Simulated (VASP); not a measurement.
# ZnS (F-43m) in VASP: single point with r2SCAN+D3(BJ)

Aim: the single point of ZnS with r2SCAN+D3(BJ).

All numbers are computed with VASP 6.6.1; they aren't measurements. Logs are shortened: lines on timing, memory, paths and dates and some standing lists are left out, and cuts for length are marked.

### 1 The cell of the first run

Symmetry: F-43m, No. 216, cubic system. Conventional cell: a = 4.990 Å, b = 4.990 Å, c = 4.990 Å, α = 90.00°, β = 90.00°, γ = 90.00°. Zn (site symmetry -43m) has 4 S at 2.16 Å within 2.9 Å. Within 2.9 Å of S (site symmetry -43m) lie 4 Zn at 2.16 Å.

### 2 Single point, r2SCAN+D3(BJ)

File POSCAR:

```
ZnS
1.0
    0.0000000000      2.4949780609      2.4949780609
    2.4949780609      0.0000000000      2.4949780609
    2.4949780609      2.4949780609      0.0000000000
Zn S
1 1
Direct
    0.0000000000      0.0000000000      0.0000000000
    0.2500000000      0.2500000000      0.2500000000
```

File INCAR.step1:

```
SYSTEM = ZnS
PREC = Accurate
ENCUT = 550
ISMEAR = 0
SIGMA = 0.02
LREAL = .FALSE.
LASPH = .TRUE.
NELM = 120
NBANDS = 16
GGA = PE
ALGO = Normal
EDIFF = 1E-5
LWAVE = .TRUE.
LCHARG = .FALSE.
GGA_COMPAT = .FALSE.
```

File INCAR.step2:

```
SYSTEM = ZnS
PREC = Accurate
ENCUT = 550
EDIFF = 1E-6
ISMEAR = 0
SIGMA = 0.02
LREAL = .FALSE.
LASPH = .TRUE.
NELM = 120
ALGO = Normal
ISIF = 2
LWAVE = .FALSE.
LCHARG = .TRUE.
METAGGA = R2SCAN
LMIXTAU = .TRUE.
IVDW = 12
VDW_S6 = 1.0
VDW_S8 = 0.78981345
VDW_A1 = 0.49484001
VDW_A2 = 5.73083694
LELF = .TRUE.
LVHAR = .TRUE.
NBANDS = 16
ISTART = 1
GGA_COMPAT = .FALSE.
```

File KPOINTS:

```
regular mesh
0
G
  8 8 8
  0 0 0
```

Potentials or basis: VASP PAW PBE potentials, release 64 (Zn, S).

The run is started by

```sh
> cat potpaw_PBE.64/Zn/POTCAR potpaw_PBE.64/S/POTCAR > POTCAR
> cp INCAR.step1 INCAR
> mpirun -np 1 vasp_std > vasp.out
> cp INCAR.step2 INCAR
> mpirun -np 1 vasp_std > vasp.out
```

OUTCAR:

```text
SYSTEM = ZnS
   PREC = Accurate
   ENCUT = 550
   EDIFF = 1E-6
   ISMEAR = 0
   LREAL = .FALSE.
   LASPH = .TRUE.
   NELM = 120
   ISIF = 2
   METAGGA = R2SCAN
   IVDW = 12
   ISTART = 1
 IVDW          = 12

 ion  position               nearest neighbor table
   1  0.000  0.000  0.000-   2 2.16   2 2.16   2 2.16   2 2.16
   2  0.250  0.250  0.250-   1 2.16   1 2.16   1 2.16   1 2.16

  LATTYP: Found a face centered cubic cell.
 ALAT       =     4.9899561218

  Lattice vectors:

 A1 = (   0.0000000000,   2.4949780609,   2.4949780609)
 A2 = (   2.4949780609,   0.0000000000,   2.4949780609)
 A3 = (   2.4949780609,   2.4949780609,   0.0000000000)

Analysis of symmetry for initial positions (statically):
=====================================================================
 Subroutine PRICEL returns:
 Original cell was already a primitive cell.

 Routine SETGRP: Setting up the symmetry group for a
 face centered cubic supercell.

 Subroutine GETGRP returns: Found 24 space group operations
 (whereof 24 operations were pure point group operations)
 out of a pool of 48 trial point group operations.

The static configuration has the point symmetry T_d .

Analysis of symmetry for dynamics (positions and initial velocities):
=====================================================================
 Subroutine PRICEL returns:
 Original cell was already a primitive cell.

 Routine SETGRP: Setting up the symmetry group for a
 face centered cubic supercell.

 Subroutine GETGRP returns: Found 24 space group operations
 (whereof 24 operations were pure point group operations)
 out of a pool of 48 trial point group operations.

The dynamic configuration has the point symmetry T_d .

 Subroutine INISYM returns: Found 24 space group operations
 (whereof 24 operations are pure point group operations),
 and found     1 'primitive' translations

----------------------------------------------------------------------------------------

                                     Primitive cell

  volume of cell :      31.0621

  direct lattice vectors                    reciprocal lattice vectors
     0.000000000  2.494978061  2.494978061    -0.200402564  0.200402564  0.200402564
     2.494978061  0.000000000  2.494978061     0.200402564 -0.200402564  0.200402564
     2.494978061  2.494978061  0.000000000     0.200402564  0.200402564 -0.200402564

  length of vectors
     3.528431812  3.528431812  3.528431812     0.347107422  0.347107422  0.347107422

[... 79 lines left out ...]
   NELM   =    120;   NELMIN=  2; NELMDL=  0     # of ELM steps
   EDIFF  = 0.1E-05   stopping-criterion for ELM
   LREAL  =      F    real-space projection
   EDIFFG = 0.1E-04   stopping-criterion for IOM
   NSW    =      0    number of steps for IOM
   IBRION =     -1    ionic relax: 0-MD 1-quasi-New 2-CG
   NFREE  =      0    steps in history (QN), initial steepest desc. (CG)
   ISIF   =      2    stress and relaxation
   ISYM   =      2    0-nonsym 1-usesym 2-fastsym
   POTIM  = 0.5000    time-step for ionic-motion
   TEBEG  =    0.0;   TEEND  =   0.0 temperature during run
   PSTRESS=    0.0 pullay stress
   NELECT =      18.0000    total number of electrons
   NUPDOWN=      -1.0000    fix difference up-down
   EMIN   =  10.00;   EMAX   =-10.00  energy-range for DOS
   EFERMI =   0.00;   METHOD = LEGACY
   ISMEAR =     0;   SIGMA  =   0.02  broadening in eV -4-tet -1-fermi 0-gaus
   EFERMI_NEDOS =   21; number of points for ismear=-14 and -15
   IALGO  =     38    algorithm
   IMIX   =      4    mixing-type and parameters
     AMIX     =   0.40;   BMIX     =  1.00
     AMIX_MAG =   1.60;   BMIX_MAG =  1.00
  volume/ion in A,a.u.               =      15.53       104.81
  Fermi-wavevector in a.u.,A,eV,Ry     =   1.364863  2.579216 25.345612  1.862850
  Thomas-Fermi vector in A             =   2.491141
   LORBIT       =      0    0 simple, 1 ext, 2 COOP (PROOUT), +10 PAW based schemes
   METAGGA = R2SCAN    functional components
   LHFCALC =     F    Hartree Fock is set to
   AEXX    =    0.0000 exact exchange contribution
   IVDW    =    12    specifies the selected vdW correction
   LEPSILON=     F    determine dielectric tensor
   LRPA    =     F    only Hartree local field effects (RPA)
 non-spin polarized calculation
 Gauss-broadening in eV      SIGMA  =   0.02
  energy-cutoff  :      550.00
  volume of cell :       31.06
 maximum number of plane-waves:       941
   NGX = 13   NGY = 13   NGZ = 13

 number of electron      18.0000006 magnetization

 Free energy of the ion-electron system (eV)
  ---------------------------------------------------
  ext. energy  EPLUGINS =         0.00000000
  ---------------------------------------------------
  free energy    TOTEN  =       -18.24728089 eV

  energy without entropy =      -18.24728089  energy(sigma->0) =      -18.24728089

 E-fermi :   4.6098     XC(G=0): -11.5578

 val. band max:        4.4374216005   @ k =   0.0000   0.0000   0.0000
 cond. band min:       7.5218916805   @ k =   0.5000   0.5000   0.0000
 fundamental gap:      3.0844700801
 Fermi energy:         4.6098337095

 k-point     1 :       0.0000    0.0000    0.0000
  band No.  band energies     occupation
      1     -11.2935      2.00000
      2      -3.3951      2.00000
      3      -3.3951      2.00000
      4      -3.3951      2.00000
      5      -2.5027      2.00000
      6      -2.5027      2.00000
[... 433 lines left out ...]
      3      -3.1103      2.00000
      4      -2.7549      2.00000
      5      -2.4934      2.00000
      6      -2.1862      2.00000
[... 8 lines left out ...]
     15      19.4396      0.00000
     16      20.7720      0.00000

 [... further k-points ...]

------------------------ aborting loop because EDIFF is reached ----------------------------------------

 Edisp (eV)   -0.37158

 E8    (eV) :    -0.1111

  FORCE on cell =-STRESS in cart. coord.  units (eV):
  Direction    XX          YY          ZZ          XY          YZ          ZX
  --------------------------------------------------------------------------------------
  -------------------------------------------------------------------------------------
  Total       5.48632     5.48632     5.48632    -0.00000    -0.00000    -0.00000
  in kB     282.98369   282.98369   282.98369    -0.00000    -0.00000    -0.00000
  external pressure =      282.98 kB  Pullay stress =        0.00 kB

 VOLUME and BASIS-vectors are now :
 -----------------------------------------------------------------------------
  energy-cutoff  :      550.00
  volume of cell :       31.06
      direct lattice vectors                 reciprocal lattice vectors
     0.000000000  2.494978061  2.494978061    -0.200402564  0.200402564  0.200402564
     2.494978061  0.000000000  2.494978061     0.200402564 -0.200402564  0.200402564
     2.494978061  2.494978061  0.000000000     0.200402564  0.200402564 -0.200402564

 POSITION                                       TOTAL-FORCE (eV/Angst)
 -----------------------------------------------------------------------------------
      0.00000      0.00000      0.00000         0.000000      0.000000      0.000000
      1.24749      1.24749      1.24749        -0.000000     -0.000000     -0.000000
 -----------------------------------------------------------------------------------
    total drift:                                0.000001      0.000001      0.000001

  FREE ENERGIE OF THE ION-ELECTRON SYSTEM (eV)
  ---------------------------------------------------
  free  energy   TOTEN  =       -18.6188574698 eV

  energy  without entropy=      -18.6188574698  energy(sigma->0) =      -18.61885747
```

It took 2.3 min on 1 thread of Intel Xeon 8481C, shared host; peak memory 0.18 GiB.

Results:

- Free energy: -18.6189 eV
- Pressure: 28.3 GPa
- Band gap on the k mesh: 3.08 eV (least direct gap 3.86 eV)
- Dispersion energy per atom: -0.186 eV

Levels at points of the mesh, in eV from the valence-band top:
```
           k point  band 7  band 8  band 9  band 10  band 11  band 12
(0.00, 0.00, 0.00)    0.00    0.00    0.00     3.86     6.56     6.56
(0.50, 0.00, 0.00)   -6.58   -1.31   -1.31     4.23     7.08     7.08
(0.50, 0.50, 0.00)   -5.69   -3.33   -3.33     3.08     4.20    13.90
```

Caveat: three body term missing; the cell stands under pressure; the PAW data sets were made with another functional, which shifts forces and pressure a little.
